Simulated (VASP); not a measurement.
# MgCd3Se4 (P-4m2) in VASP: further runs, part 2 of 3

VASP 6.6.1. Earlier steps stand in the parts before.

## 4. Single point, PBE (25.52 Å³/atom)

This run uses another cell than the first one, of 25.52 Å³/atom.

The input, INCAR:

```
PREC = Accurate ; ENCUT = 520
EDIFF = 1E-6 ; ISMEAR = 0
SIGMA = 0.02 ; LREAL = False
LASPH = True ; NELM = 80
ALGO = Normal ; ISIF = 2
LWAVE = False ; LCHARG = False
GGA = PE ; NBANDS = 41
```

The input, KPOINTS:

```
regular mesh
0
Gamma
  6 6 4
```

The input, POSCAR:

```
MgCd3Se4
1.0
    4.1786007258      0.0000000000      0.0000000000
    0.0000000000      4.1786007258      0.0000000000
    0.0000000000      0.0000000000     11.6921769870
Mg Cd Se
1 3 4
Direct
    0.5000000000      0.5000000000      0.5000000000
    0.0000000000      0.0000000000      0.7435477650
    0.5000000000      0.5000000000      0.0000000000
    0.0000000000      0.0000000000      0.2564522350
    0.5000000000      0.0000000000      0.1281542444
    0.0000000000      0.5000000000      0.3850940714
    0.5000000000      0.0000000000      0.6149059286
    0.0000000000      0.5000000000      0.8718457556
```

Potentials or basis: VASP PAW PBE potentials, release 64 (Mg, Cd, Se).

The run is started by

```sh
> cat potpaw_PBE.64/Mg/POTCAR potpaw_PBE.64/Cd/POTCAR potpaw_PBE.64/Se/POTCAR > POTCAR
> mpirun -np 1 vasp_std > vasp.out
```

OUTCAR:

```text
PREC = Accurate
   ENCUT = 520
   EDIFF = 1E-6
   ISMEAR = 0
   LREAL = False
   LASPH = True
   NELM = 80
   ISIF = 2
   GGA = PE

 ion  position               nearest neighbor table
   1  0.500  0.500  0.500-   6 2.48   7 2.48   7 2.48   6 2.48
   2  0.000  0.000  0.744-   8 2.57   8 2.57   7 2.57   7 2.57
   3  0.500  0.500  0.000-   5 2.57   8 2.57   5 2.57   8 2.57
   4  0.000  0.000  0.256-   5 2.57   5 2.57   6 2.57   6 2.57
   5  0.500  0.000  0.128-   3 2.57   3 2.57   4 2.57   4 2.57
   6  0.000  0.500  0.385-   1 2.48   1 2.48   4 2.57   4 2.57
   7  0.500  0.000  0.615-   1 2.48   1 2.48   2 2.57   2 2.57
   8  0.000  0.500  0.872-   3 2.57   3 2.57   2 2.57   2 2.57

  LATTYP: Found a simple tetragonal cell.
 ALAT       =     4.1786007258
 C/A-ratio  =     2.7981082076

  Lattice vectors:

 A1 = (   4.1786007258,   0.0000000000,   0.0000000000)
 A2 = (   0.0000000000,   4.1786007258,   0.0000000000)
 A3 = (   0.0000000000,   0.0000000000,  11.6921769870)

Analysis of symmetry for initial positions (statically):
=====================================================================
 Subroutine PRICEL returns:
 Original cell was already a primitive cell.

 Routine SETGRP: Setting up the symmetry group for a
 simple tetragonal supercell.

 Subroutine GETGRP returns: Found  8 space group operations
 (whereof  8 operations were pure point group operations)
 out of a pool of 16 trial point group operations.

The static configuration has the point symmetry D_2d.

Analysis of symmetry for dynamics (positions and initial velocities):
=====================================================================
 Subroutine PRICEL returns:
 Original cell was already a primitive cell.

 Routine SETGRP: Setting up the symmetry group for a
 simple tetragonal supercell.

 Subroutine GETGRP returns: Found  8 space group operations
 (whereof  8 operations were pure point group operations)
 out of a pool of 16 trial point group operations.

The dynamic configuration has the point symmetry D_2d.

 Subroutine INISYM returns: Found  8 space group operations
 (whereof  8 operations are pure point group operations),
 and found     1 'primitive' translations

----------------------------------------------------------------------------------------

                                     Primitive cell

  volume of cell :     204.1536

  direct lattice vectors                    reciprocal lattice vectors
     4.178600726  0.000000000  0.000000000     0.239314561  0.000000000  0.000000000
     0.000000000  4.178600726  0.000000000     0.000000000  0.239314561  0.000000000
     0.000000000  0.000000000 11.692176987     0.000000000  0.000000000  0.085527272

  length of vectors
     4.178600726  4.178600726 11.692176987     0.239314561  0.239314561  0.085527272

  position of ions in fractional coordinates (direct lattice)
     0.500000000  0.500000000  0.500000000
     0.000000000  0.000000000  0.743547765
     0.500000000  0.500000000  0.000000000
     0.000000000  0.000000000  0.256452235
     0.500000000  0.000000000  0.128154244
     0.000000000  0.500000000  0.385094071
     0.500000000  0.000000000  0.614905929
     0.000000000  0.500000000  0.871845756

  ion indices of the primitive-cell ions
[... 43 lines left out ...]
  0.333333  0.166667  0.000000      8.000000
[... 16 lines left out ...]
  0.333333  0.000000  0.500000      4.000000
  0.500000  0.000000  0.500000      2.000000
 [... further k-points ...]
   k-points           NKPTS =     30   k-points in BZ     NKDIM =     30   number of bands    NBANDS=     41
   number of dos      NEDOS =    301   number of ions     NIONS =      8
   total plane-waves  NPLWV =  92160
   dimension x,y,z NGX =    32 NGY =   32 NGZ =   90
   dimension x,y,z NGXF=    64 NGYF=   64 NGZF=  180
   ions per type =               1   3   4
   NGX,Y,Z   is equivalent  to a cutoff of  12.73, 12.73, 12.80 a.u.
   NGXF,Y,Z  is equivalent  to a cutoff of  25.46, 25.46, 25.59 a.u.
 SYSTEM =  unknown system
   PREC   = accura    normal or accurate (medium, high low for compatibility)
   ISTART =      0    job   : 0-new  1-cont  2-samecut
   ICHARG =      2    charge: 1-file 2-atom 10-const
   ISPIN  =      1    spin polarized calculation?
   LNONCOLLINEAR =      F non collinear calculations
   LSORBIT =      F    spin-orbit coupling
   LASPH  =      T    aspherical Exc in radial PAW
   ENCUT  =  520.0 eV  38.22 Ry    6.18 a.u.   7.77  7.77 21.74*2*pi/ulx,y,z
   NELM   =     80;   NELMIN=  2; NELMDL= -5     # of ELM steps
   EDIFF  = 0.1E-05   stopping-criterion for ELM
   LREAL  =      F    real-space projection
   EDIFFG = 0.1E-04   stopping-criterion for IOM
   NSW    =      0    number of steps for IOM
   IBRION =     -1    ionic relax: 0-MD 1-quasi-New 2-CG
   NFREE  =      0    steps in history (QN), initial steepest desc. (CG)
   ISIF   =      2    stress and relaxation
   ISYM   =      2    0-nonsym 1-usesym 2-fastsym
   POTIM  = 0.5000    time-step for ionic-motion
   TEBEG  =    0.0;   TEEND  =   0.0 temperature during run
   PSTRESS=    0.0 pullay stress
   NELECT =      62.0000    total number of electrons
   NUPDOWN=      -1.0000    fix difference up-down
   EMIN   =  10.00;   EMAX   =-10.00  energy-range for DOS
   EFERMI =   0.00;   METHOD = LEGACY
   ISMEAR =     0;   SIGMA  =   0.02  broadening in eV -4-tet -1-fermi 0-gaus
   EFERMI_NEDOS =   21; number of points for ismear=-14 and -15
   IALGO  =     38    algorithm
   IMIX   =      4    mixing-type and parameters
     AMIX     =   0.40;   BMIX     =  1.00
     AMIX_MAG =   1.60;   BMIX_MAG =  1.00
  volume/ion in A,a.u.               =      25.52       172.21
  Fermi-wavevector in a.u.,A,eV,Ry     =   1.100406  2.079466 16.475210  1.210894
  Thomas-Fermi vector in A             =   2.236817
   LORBIT       =      0    0 simple, 1 ext, 2 COOP (PROOUT), +10 PAW based schemes
   GGA     = PE    functional components
   LHFCALC =     F    Hartree Fock is set to
   AEXX    =    0.0000 exact exchange contribution
   IVDW    =     0    specifies the selected vdW correction
   LEPSILON=     F    determine dielectric tensor
   LRPA    =     F    only Hartree local field effects (RPA)
 non-spin polarized calculation
 Gauss-broadening in eV      SIGMA  =   0.02
  energy-cutoff  :      520.00
  volume of cell :      204.15
 maximum number of plane-waves:      5520
 NGX is ok and might be reduce to    32

 number of electron      62.0000029 magnetization

 Free energy of the ion-electron system (eV)
  ---------------------------------------------------
  ext. energy  EPLUGINS =         0.00000000
  ---------------------------------------------------
  free energy    TOTEN  =       -23.36612522 eV

  energy without entropy =      -23.36612522  energy(sigma->0) =      -23.36612522

 E-fermi :   1.6593     XC(G=0):  -9.0791

 val. band max:        1.5407423852   @ k =   0.0000   0.0000   0.0000
 cond. band min:       2.7713785957   @ k =   0.0000   0.0000   0.0000
 fundamental gap:      1.2306362105
 Fermi energy:         1.6593159503

 k-point     1 :       0.0000    0.0000    0.0000
  band No.  band energies     occupation
      1     -11.2863      2.00000
      2     -10.9762      2.00000
      3     -10.9601      2.00000
      4     -10.5363      2.00000
      5      -6.4685      2.00000
      6      -6.4685      2.00000
[... 1045 lines left out ...]
     40       8.0419      0.00000
     41       8.3957      0.00000

 [... further k-points ...]

------------------------ aborting loop because EDIFF is reached ----------------------------------------

  FORCE on cell =-STRESS in cart. coord.  units (eV):
  Direction    XX          YY          ZZ          XY          YZ          ZX
  --------------------------------------------------------------------------------------
  -------------------------------------------------------------------------------------
  Total       10.1879315     10.1879315     10.1007156      0.0000000      0.0000000      0.0000000
  in kB       79.9538659     79.9538659     79.2694039      0.0000000      0.0000000      0.0000000
  external PRESSURE =      79.7257119 kB  Pullay stress =       0.0000000 kB

 VOLUME and BASIS-vectors are now :
 -----------------------------------------------------------------------------
  energy-cutoff  :      520.00
  volume of cell :      204.15
      direct lattice vectors                 reciprocal lattice vectors
     4.178600726  0.000000000  0.000000000     0.239314561  0.000000000  0.000000000
     0.000000000  4.178600726  0.000000000     0.000000000  0.239314561  0.000000000
     0.000000000  0.000000000 11.692176987     0.000000000  0.000000000  0.085527272

 POSITION                                       TOTAL-FORCE (eV/Angst)
 -----------------------------------------------------------------------------------
      2.08930      2.08930      5.84609        -0.000000     -0.000000      0.000000
      0.00000      0.00000      8.69369        -0.000000     -0.000000      0.001485
      2.08930      2.08930      0.00000        -0.000000      0.000000      0.000000
      0.00000      0.00000      2.99848         0.000000     -0.000000     -0.001485
      2.08930      0.00000      1.49840        -0.000000     -0.000000      0.000324
      0.00000      2.08930      4.50259        -0.000000     -0.000000      0.045485
      2.08930      0.00000      7.18959        -0.000000     -0.000000     -0.045485
      0.00000      2.08930     10.19377        -0.000000     -0.000000     -0.000324
 -----------------------------------------------------------------------------------
    total drift:                               -0.000000     -0.000000     -0.000000

  FREE ENERGIE OF THE ION-ELECTRON SYSTEM (eV)
  ---------------------------------------------------
  free  energy   TOTEN  =       -23.3661252161 eV

  energy  without entropy=      -23.3661252161  energy(sigma->0) =      -23.36612522
```

Wall time 2.6 min (1 thread of Intel Xeon Platinum 8375C at 2.90GHz (Ice Lake), shared host); peak memory 0.43 GiB.

Results:

- Free energy: -23.3661 eV
- Pressure: 8.0 GPa
- Largest force: 0.045 eV/Å
- Band gap on the k mesh: 1.23 eV

Forces in eV/Å, atoms in the order of the input:
```
Mg   0.000  0.000  0.000
Cd   0.000  0.000  0.001
Cd   0.000  0.000  0.000
Cd   0.000  0.000 -0.001
Se   0.000  0.000  0.000
Se   0.000  0.000  0.045
Se   0.000  0.000 -0.045
Se   0.000  0.000  0.000
```

Levels at points of the mesh, in eV from the valence-band top:
| k point | band 27 | band 28 | band 29 | band 30 | band 31 | band 32 | band 33 | band 34 | band 35 | band 36 |
| --- | --- | --- | --- | --- | --- | --- | --- | --- | --- | --- |
| (0.00, 0.00, 0.00) | -0.99 | -0.99 | -0.08 | 0.00 | 0.00 | 1.23 | 3.06 | 3.78 | 3.87 | 4.02 |
| (0.50, 0.00, 0.00) | -0.84 | -0.80 | -0.69 | -0.67 | -0.67 | 2.66 | 3.04 | 4.24 | 4.69 | 5.92 |
| (0.50, 0.50, 0.00) | -2.36 | -1.96 | -1.92 | -1.92 | -1.89 | 3.03 | 3.03 | 3.66 | 4.27 | 5.26 |
| (0.00, 0.00, 0.50) | -0.90 | -0.56 | -0.56 | -0.21 | -0.21 | 2.25 | 2.69 | 3.42 | 3.44 | 4.20 |
| (0.50, 0.00, 0.50) | -1.33 | -1.25 | -0.79 | -0.67 | -0.67 | 3.36 | 3.36 | 3.47 | 4.34 | 5.76 |
| (0.50, 0.50, 0.50) | -2.17 | -2.15 | -2.12 | -2.12 | -2.09 | 3.72 | 3.72 | 3.98 | 3.98 | 4.23 |

Caveat: the cell stands under pressure.

## 5. Single point, PBE (26.39 Å³/atom)

This run uses another cell than the first one, of 26.39 Å³/atom.

The input, INCAR:

```
  ALGO = Normal
  EDIFF = 1E-6
  ENCUT = 520
  GGA = PE
  ISIF = 2
  ISMEAR = 0
  LASPH = T
  LCHARG = F
  LREAL = F
  LWAVE = F
  NBANDS = 41
  NELM = 100
  PREC = Accurate
  SIGMA = 0.02
```

The input, KPOINTS:

```
k-points
0
Gamma
  6 6 4
```

The input, POSCAR:

```
MgCd3Se4
1.0
    4.2225014530      0.0000000000      0.0000000000
    0.0000000000      4.2225014530      0.0000000000
    0.0000000000      0.0000000000     11.8406688766
Mg Cd Se
1 3 4
Direct
    0.5000000000      0.5000000000      0.5000000000
    0.0000000000      0.0000000000      0.7439072975
    0.5000000000      0.5000000000      0.0000000000
    0.0000000000      0.0000000000      0.2560927025
    0.5000000000      0.0000000000      0.1279874737
    0.0000000000      0.5000000000      0.3845663103
    0.5000000000      0.0000000000      0.6154336897
    0.0000000000      0.5000000000      0.8720125263
```

The run is started by

```sh
> cat potpaw_PBE.64/Mg/POTCAR potpaw_PBE.64/Cd/POTCAR potpaw_PBE.64/Se/POTCAR > POTCAR
> mpirun -np 1 vasp_std > vasp.out
```

Run time: 3 min. Hardware: 1 thread of Intel Xeon Platinum 8375C at 2.90GHz (Ice Lake), shared host; peak memory 0.43 GiB.

It converged, with:

| Quantity | Value |
| --- | --- |
| Free energy | -23.6569 eV |
| Pressure | 5.5 GPa |
| Largest force | 0.040 eV/Å |
| Band gap on the k mesh | 1.15 eV |

Forces in eV/Å, atoms in the order of the input:
```
Mg   0.000  0.000  0.000
Cd   0.000  0.000  0.002
Cd   0.000  0.000  0.000
Cd   0.000  0.000 -0.002
Se   0.000  0.000  0.000
Se   0.000  0.000  0.040
Se   0.000  0.000 -0.040
Se   0.000  0.000  0.000
```

Levels at points of the mesh, in eV from the valence-band top:
| k point | band 29 | band 30 | band 31 | band 32 | band 33 | band 34 |
| --- | --- | --- | --- | --- | --- | --- |
| (0.00, 0.00, 0.00) | -0.07 | 0.00 | 0.00 | 1.15 | 3.12 | 3.73 |
| (0.50, 0.00, 0.00) | -0.66 | -0.63 | -0.63 | 2.61 | 2.98 | 4.13 |
| (0.50, 0.50, 0.00) | -1.82 | -1.82 | -1.80 | 3.09 | 3.09 | 3.64 |
| (0.00, 0.00, 0.50) | -0.52 | -0.20 | -0.20 | 2.17 | 2.59 | 3.45 |
| (0.50, 0.00, 0.50) | -0.74 | -0.63 | -0.63 | 3.28 | 3.29 | 3.39 |
| (0.50, 0.50, 0.50) | -2.00 | -2.00 | -1.98 | 3.75 | 3.75 | 4.01 |

Caveat: the cell stands under pressure. A k mesh can miss the band edges.

(Continued in part 3 of 3.)
